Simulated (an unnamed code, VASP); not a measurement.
# One calculation of Si6H24C5O5, two programs

```
O C Si H
1.0
     9.44287    0.00000    0.00000
     0.00000    9.44287    0.00000
     0.00000    0.00000    9.44287
O C Si H
5 5 6 24
Direct
  0.52017 0.60054 0.04241
  0.03285 0.31915 0.02371
  0.90249 0.14502 0.43479
  0.58708 0.97688 0.52601
  0.77554 0.29553 0.76358
  0.54209 0.70000 0.10665
  0.07384 0.41694 0.08045
  0.94736 0.06358 0.51125
  0.48001 0.02342 0.49714
  0.71737 0.19785 0.80299
  0.57452 0.20583 0.15718
  0.94202 0.78508 0.96519
  0.75900 0.56246 0.44197
  0.18693 0.77716 0.34535
  0.27192 0.38308 0.59461
  0.29054 0.98931 0.84944
  0.54312 0.27512 0.29571
  0.73057 0.20855 0.13173
  0.52400 0.05595 0.16011
  0.50037 0.28437 0.04182
  0.98171 0.85894 0.09937
  0.85028 0.66045 0.99908
  0.86332 0.88512 0.87144
  0.07307 0.73445 0.89186
  0.86280 0.56287 0.56110
  0.62565 0.49112 0.48825
  0.72664 0.71097 0.39864
  0.81983 0.48402 0.31892
  0.24479 0.70492 0.21723
  0.28270 0.75167 0.46843
  0.17641 0.93248 0.31828
  0.04327 0.71917 0.37778
  0.25895 0.41984 0.44123
  0.23363 0.50901 0.68238
  0.17380 0.26381 0.62879
  0.42043 0.33953 0.62629
  0.35628 0.89372 0.95745
  0.26362 0.90880 0.71586
  0.15365 0.04526 0.90554
  0.38887 0.11015 0.82007
```

Alike in both runs: functional PBE; dispersion D3(BJ); k mesh 1 × 1 × 1; occupations fermi-dirac, width 0.02 eV; no spin polarisation.

The unnamed code relaxed the structure, and its values are those at the end. VASP's run is a single point on that final structure, the one shown.

|  | VASP | unnamed code |
| --- | --- | --- |
| version | VASP 6.6.1 | unnamed code |
| potentials or method | VASP PAW PBE potentials, release 64 (O, C, Si, H) | scalar-relativistic, plane waves, PAW |
| plane-wave cutoff (eV) | 520 | 420 |
| valence electrons in the cell | 98 | 98 |

VASP gave:

```
rms of the force components (eV/Å) : 0.250
```

Task: Estimate the unnamed code's values.

Result: rms of the force components (eV/Å): 0.036.

One of these differences is far larger than is usual between the two programs; its cause wasn't traced.

Noted on VASP's run: the standard files for N, O and F lose accuracy on very short bonds.

Run times:

- unnamed code: 86 s of wall time on 1 thread of an Arm Neoverse V1, started by `dft run input.yaml --threads 1 --pin off --max-ram 3072MiB --backend cpu --events-out ev --progress --plain --runs-dir out`.

Each run was timed once on a host shared with other jobs, which can slow it. The unnamed code's time covers its whole relaxation, of 17 steps. The unnamed code was a development build.
